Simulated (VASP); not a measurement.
# Be5ZnTe6 (P-4m2) in VASP: single point with PBE

Aim: the single point of Be5ZnTe6 with PBE.

All numbers are computed with VASP 6.6.1; they aren't measurements. Logs are shortened: lines on timing, memory, paths and dates and some standing lists are left out, and cuts for length are marked.

**1. The cell of the first run**

Symmetry: P-4m2, No. 115, tetragonal system. The conventional cell has a = 4.057 Å, b = 4.057 Å, c = 17.324 Å, α = 90.00°, β = 90.00°, γ = 90.00°. Be (site symmetry 2mm) has 4 Te at 2.46 to 2.47 Å within 3.2 Å. Be (site symmetry 2mm) has 4 Te at 2.47 Å within 3.3 Å. Within 3.3 Å of Be (site symmetry -4m2) lie 4 Te at 2.47 Å. Zn (site symmetry -4m2) has 4 Te at 2.63 Å within 3.5 Å. Within 3.2 Å of Te (site symmetry 2mm) lie 2 Be at 2.46 Å and 2 Zn at 2.63 Å. Te (site symmetry 2mm) has 4 Be at 2.47 Å within 3.3 Å. Te (site symmetry 2mm) has 4 Be at 2.47 Å within 3.3 Å.

**2. Single point, PBE**

Input file POSCAR:

```
Be5ZnTe6
1.0
    4.0571113000      0.0000000000      0.0000000000
    0.0000000000      4.0571113000      0.0000000000
    0.0000000000      0.0000000000     17.3244513000
Be Zn Te
5 1 6
Direct
    0.0000000000      0.0000000000      0.8237560000
    0.0000000000      0.0000000000      0.1762440000
    0.5000000000      0.5000000000      0.3382530000
    0.0000000000      0.0000000000      0.5000000000
    0.5000000000      0.5000000000      0.6617470000
    0.5000000000      0.5000000000      0.0000000000
    0.5000000000      0.0000000000      0.0963530000
    0.0000000000      0.5000000000      0.2573350000
    0.5000000000      0.0000000000      0.4191360000
    0.0000000000      0.5000000000      0.5808640000
    0.5000000000      0.0000000000      0.7426650000
    0.0000000000      0.5000000000      0.9036470000
```

Input file INCAR.step1:

```
SYSTEM = Be5ZnTe6
  ALGO = Normal
  EDIFF = 1E-6
  ENCUT = 520
  GGA = PE
  ISIF = 2
  ISMEAR = 0
  LASPH = .True.
  LCHARG = .True.
  LREAL = .False.
  LWAVE = .False.
  NBANDS = 41
  NELM = 100
  PREC = Accurate
  SIGMA = 0.02
```

Input file KPOINTS.step1:

```
k-points
0
Gamma
  8 8 2
  0 0 0
```

Input file INCAR.step2:

```
SYSTEM = Be5ZnTe6
  ALGO = Normal
  EDIFF = 1E-6
  ENCUT = 520
  GGA = PE
  ICHARG = 11
  ISIF = 2
  ISMEAR = -5
  LASPH = .True.
  LCHARG = .False.
  LORBIT = 11
  LREAL = .False.
  LWAVE = .False.
  NEDOS = 2001
  NELM = 100
  PREC = Accurate
  SIGMA = 0.02
```

Input file KPOINTS.step2:

```
k-points
0
Gamma
  12 12 3
  0 0 0
```

Potentials or basis: VASP PAW PBE potentials, release 64 (Be, Zn, Te).

Command:

```bash
> cat potpaw_PBE.64/Be/POTCAR potpaw_PBE.64/Zn/POTCAR potpaw_PBE.64/Te/POTCAR > POTCAR
> cp INCAR.step1 INCAR
> cp KPOINTS.step1 KPOINTS
> mpirun -np 1 vasp_std > vasp.out
> cp INCAR.step2 INCAR
> cp KPOINTS.step2 KPOINTS
> mpirun -np 1 vasp_std > vasp.out
```

OUTCAR:

```text
SYSTEM = Be5ZnTe6
   EDIFF = 1E-6
   ENCUT = 520
   GGA = PE
   ICHARG = 11
   ISIF = 2
   ISMEAR = -5
   LASPH = .True.
   LORBIT = 11
   LREAL = .False.
   NELM = 100
   PREC = Accurate

 ion  position               nearest neighbor table
   1  0.000  0.000  0.824-  12 2.46  12 2.46  11 2.47  11 2.47
   2  0.000  0.000  0.176-   7 2.46   7 2.46   8 2.47   8 2.47
   3  0.500  0.500  0.338-   9 2.47   9 2.47   8 2.47   8 2.47
   4  0.000  0.000  0.500-   9 2.47  10 2.47  10 2.47   9 2.47
   5  0.500  0.500  0.662-  10 2.47  10 2.47  11 2.47  11 2.47
   6  0.500  0.500  0.000-   7 2.63  12 2.63   7 2.63  12 2.63
   7  0.500  0.000  0.096-   2 2.46   2 2.46   6 2.63   6 2.63
   8  0.000  0.500  0.257-   3 2.47   3 2.47   2 2.47   2 2.47
   9  0.500  0.000  0.419-   4 2.47   4 2.47   3 2.47   3 2.47
  10  0.000  0.500  0.581-   4 2.47   4 2.47   5 2.47   5 2.47
  11  0.500  0.000  0.743-   5 2.47   5 2.47   1 2.47   1 2.47
  12  0.000  0.500  0.904-   1 2.46   1 2.46   6 2.63   6 2.63

  LATTYP: Found a simple tetragonal cell.
 ALAT       =     4.0571113000
 C/A-ratio  =     4.2701444498

  Lattice vectors:

 A1 = (   4.0571113000,   0.0000000000,   0.0000000000)
 A2 = (   0.0000000000,   4.0571113000,   0.0000000000)
 A3 = (   0.0000000000,   0.0000000000,  17.3244513000)

Analysis of symmetry for initial positions (statically):
=====================================================================
 Subroutine PRICEL returns:
 Original cell was already a primitive cell.

 Routine SETGRP: Setting up the symmetry group for a
 simple tetragonal supercell.

 Subroutine GETGRP returns: Found  8 space group operations
 (whereof  8 operations were pure point group operations)
 out of a pool of 16 trial point group operations.

The static configuration has the point symmetry D_2d.

Analysis of symmetry for dynamics (positions and initial velocities):
=====================================================================
 Subroutine PRICEL returns:
 Original cell was already a primitive cell.

 Routine SETGRP: Setting up the symmetry group for a
 simple tetragonal supercell.

 Subroutine GETGRP returns: Found  8 space group operations
 (whereof  8 operations were pure point group operations)
 out of a pool of 16 trial point group operations.

The dynamic configuration has the point symmetry D_2d.

 Subroutine INISYM returns: Found  8 space group operations
 (whereof  8 operations are pure point group operations),
 and found     1 'primitive' translations

[... 137 lines left out ...]
  volume/ion in A,a.u.               =      23.76       160.36
  Fermi-wavevector in a.u.,A,eV,Ry     =   0.962764  1.819360 12.611430  0.926914
  Thomas-Fermi vector in A             =   2.092251
   LORBIT       =     11    0 simple, 1 ext, 2 COOP (PROOUT), +10 PAW based schemes
   GGA     = PE    functional components
   LHFCALC =     F    Hartree Fock is set to
   AEXX    =    0.0000 exact exchange contribution
   IVDW    =     0    specifies the selected vdW correction
   LEPSILON=     F    determine dielectric tensor
   LRPA    =     F    only Hartree local field effects (RPA)
 non-spin polarized calculation
 Fermi weights with tetrahedron method with Bloechl corrections
  energy-cutoff  :      520.00
  volume of cell :      285.16
 maximum number of plane-waves:      7725

 number of electron      58.0000015 magnetization

 Free energy of the ion-electron system (eV)
  ---------------------------------------------------
  ext. energy  EPLUGINS =         0.00000000
  ---------------------------------------------------
  free energy    TOTEN  =       -43.15833482 eV

  energy without entropy =      -43.15833482  energy(sigma->0) =      -43.15833482

 E-fermi :   4.6049     XC(G=0):  -8.9694

 val. band max:        4.5987367178   @ k =   0.0000   0.0000   0.0000
 cond. band min:       6.5152622115   @ k =   0.0000   0.0000   0.3333
 fundamental gap:      1.9165254937
 Fermi energy:         4.6048636906

 k-point     1 :       0.0000    0.0000    0.0000
  band No.  band energies     occupation
      1      -7.5620      2.00000
      2      -7.2816      2.00000
      3      -7.1867      2.00000
      4      -6.5029      2.00000
      5      -6.3687      2.00000
      6      -5.8784      2.00000
[... 925 lines left out ...]
     35       8.0974      0.00000
     36       8.1697      0.00000

 [... further k-points ...]
[... 5 lines left out ...]
  --------------------------------------------------------------------------------------
  -------------------------------------------------------------------------------------
  Total        0.2475540      0.2475540      0.2777607      0.0000000      0.0000000     -0.0000000
  in kB        1.3908719      1.3908719      1.5605871      0.0000000      0.0000000     -0.0000000
  external PRESSURE =       1.4474436 kB  Pullay stress =       0.0000000 kB

 VOLUME and BASIS-vectors are now :
 -----------------------------------------------------------------------------
  energy-cutoff  :      520.00
  volume of cell :      285.16
      direct lattice vectors                 reciprocal lattice vectors
     4.057111300  0.000000000  0.000000000     0.246480790  0.000000000  0.000000000
     0.000000000  4.057111300  0.000000000     0.000000000  0.246480790  0.000000000
     0.000000000  0.000000000 17.324451300     0.000000000  0.000000000  0.057721886

 POSITION                                       TOTAL-FORCE (eV/Angst)
 -----------------------------------------------------------------------------------
      0.00000      0.00000     14.27112         0.000000      0.000000      0.002182
      0.00000      0.00000      3.05333         0.000000      0.000000     -0.002182
      2.02856      2.02856      5.86005         0.000000      0.000000      0.000611
      0.00000      0.00000      8.66223         0.000000      0.000000      0.000000
      2.02856      2.02856     11.46440         0.000000      0.000000     -0.000611
      2.02856      2.02856      0.00000         0.000000     -0.000000      0.000000
      2.02856      0.00000      1.66926         0.000000      0.000000     -0.007440
      0.00000      2.02856      4.45819         0.000000      0.000000      0.003869
      2.02856      0.00000      7.26130         0.000000      0.000000     -0.001857
      0.00000      2.02856     10.06315         0.000000      0.000000      0.001857
      2.02856      0.00000     12.86626         0.000000      0.000000     -0.003869
      0.00000      2.02856     15.65519        -0.000000      0.000000      0.007440
 -----------------------------------------------------------------------------------
    total drift:                                0.000000      0.000000     -0.000000

  FREE ENERGIE OF THE ION-ELECTRON SYSTEM (eV)
  ---------------------------------------------------
  free  energy   TOTEN  =       -43.1583348245 eV

  energy  without entropy=      -43.1583348245  energy(sigma->0) =      -43.15833482

 total charge

# of ion       s       p       d       tot
------------------------------------------
    1        0.368   0.543   0.000   0.911
    2        0.368   0.543   0.000   0.911
    3        0.368   0.544   0.000   0.912
    4        0.368   0.544   0.000   0.912
    5        0.368   0.544   0.000   0.912
    6        0.560   0.448   9.759  10.768
    7        1.338   2.110   0.031   3.478
    8        1.333   2.121   0.031   3.484
    9        1.332   2.123   0.031   3.486
   10        1.332   2.123   0.031   3.486
   11        1.333   2.121   0.031   3.484
   12        1.338   2.110   0.031   3.478
--------------------------------------------------
tot         10.407  15.872   9.944  36.223
```

It took 13 min on 1 thread of Intel Xeon 8259CL, shared host; peak memory 0.68 GiB.

What came out:

* Valence electrons inside the program's atomic spheres: Be 0.91; Zn 10.77; Te 3.48, 3.49 (each value once)

Caveat: spin-orbit coupling is left out, which moves the levels of the heavy elements.
